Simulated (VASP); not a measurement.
Mg4S:

```
CELL_PARAMETERS angstrom
4.78083 0.00000 0.00000
-2.39041 4.14032 0.00000
0.00000 0.00000 5.20174
ATOMIC_POSITIONS crystal
Mg 0.50000 0.00000 0.00000
Mg 0.00000 0.50000 0.00000
Mg 0.50000 0.50000 0.00000
Mg 0.00000 0.00000 0.00000
S 0.00000 0.00000 0.50000
```

The cell was generated, and may not be a known phase.

```yaml
Program: VASP 6.6.1
Task: relaxation of cell and atoms
Functional: PBE
Potentials_or_basis: VASP PAW PBE potentials, release 64 (Mg, S)
Cutoff: 600 eV
k_mesh: 4 × 4 × 3
Occupations: gaussian, width 0.2 eV
Spin: no spin polarisation
```

At the start: pressure 32.4 GPa; volume 20.59 Å³/atom.

Problem. Where does the relaxation end?

Solution. Over 7 steps the energy falls by 1410.7 meV/atom and the volume is 31.24 Å³/atom (+51.7 %); space group P6/mmm (No. 191, to 0.1 Å) before and after.

Step by step:
| step | energy change (eV) | largest force (eV/Å) | pressure (GPa) | volume (Å³) |
| --- | --- | --- | --- | --- |
| 1 | 0.0000 | 0.0000 | 32.38 | 102.96 |
| 2 | -6.9474 | 0.0000 | -1.92 | 172.27 |
| 3 | -6.9603 | 0.0000 | -0.32 | 158.95 |
| 4 | -6.9847 | 0.0000 | -1.15 | 164.92 |
| 5 | -6.9840 | 0.0000 | -0.98 | 163.57 |
| 6 | -7.0421 | 0.0000 | -0.36 | 158.87 |
| 7 | -7.0534 | 0.0000 | 0.06 | 156.20 |

Final structure:
```
Mg S
1.0
     6.14306    0.00000    0.00000
    -3.07153    5.32005    0.00000
     0.00000    0.00000    4.77961
Mg S
4 1
Direct
  0.50000 0.00000 0.00000
  0.00000 0.50000 0.00000
  0.50000 0.50000 0.00000
  0.00000 0.00000 0.00000
  0.00000 0.00000 0.50000
```

Caveat: the k points lie up to 0.44 Å⁻¹ apart in the final cell; the volume moved by over 15 % at a fixed basis, so the end points are rough.

Cost: the PBE cell relaxation behind this (5 atoms in its input) took 2.8 min of wall time on one MPI rank of Intel Xeon (Emerald Rapids). Command: `mpirun -np 1 vasp_std > vasp.out`. The host was shared with other jobs.
